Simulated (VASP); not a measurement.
Here is a VASP 6.6.1 calculation.

The input INCAR:

```
SYSTEM = Na3Y
ALGO     = Normal         ! electronic algorithm
EDIFF    = 1E-7           ! SCF threshold, eV
EDIFFG   = -0.03          ! ionic threshold
ENCUT    = 500            ! plane-wave cutoff, eV
GGA_COMPAT= .False.      
IBRION   = 2              ! ionic algorithm
ISIF     = 3              ! what is computed and relaxed
ISMEAR   = -1             ! smearing method
LASPH    = .True.         ! aspherical terms in the spheres
LCHARG   = .False.        ! write CHGCAR
LREAL    = .False.        ! projectors in reciprocal space
LWAVE    = .False.        ! write WAVECAR
NELM     = 120            ! most SCF steps
NELMIN   = 4            
NSW      = 80             ! ionic steps
PREC     = Accurate       ! precision mode
SIGMA    = 0.1            ! smearing width, eV
```

The input KPOINTS:

```
k-points
0
Gamma
  5 5 5
  0 0 0
```

Contents of POSCAR:

```
Na3Y
1.0
    4.9990343197      0.0000000000      0.0000000000
    0.0000000000      4.9990343197      0.0000000000
    0.0000000000      0.0000000000      4.9990343197
Y Na
1 3
Direct
    0.0000000000      0.0000000000      0.0000000000
    0.0000000000      0.5000000000      0.5000000000
    0.5000000000      0.0000000000      0.5000000000
    0.5000000000      0.5000000000      0.0000000000
```

Potentials or basis: VASP PAW LDA potentials, release 64 (Y_sv, Na_pv).

Run with:

```console
$ cat potpaw_LDA.64/Y_sv/POTCAR potpaw_LDA.64/Na_pv/POTCAR > POTCAR
$ mpirun -np 1 vasp_std > vasp.out
```

(1) What does it give for the band gap on the k mesh?

## Answers

(1) zero (bands 16 and 17 overlap by 0.21 eV).

Caveat: the relaxation stopped at its first step, so nothing moved.

Cost: the LDA cell relaxation behind this (4 atoms in its input) took 21 s of wall time on one MPI rank of Intel Xeon 8481C. The host was shared with other jobs.
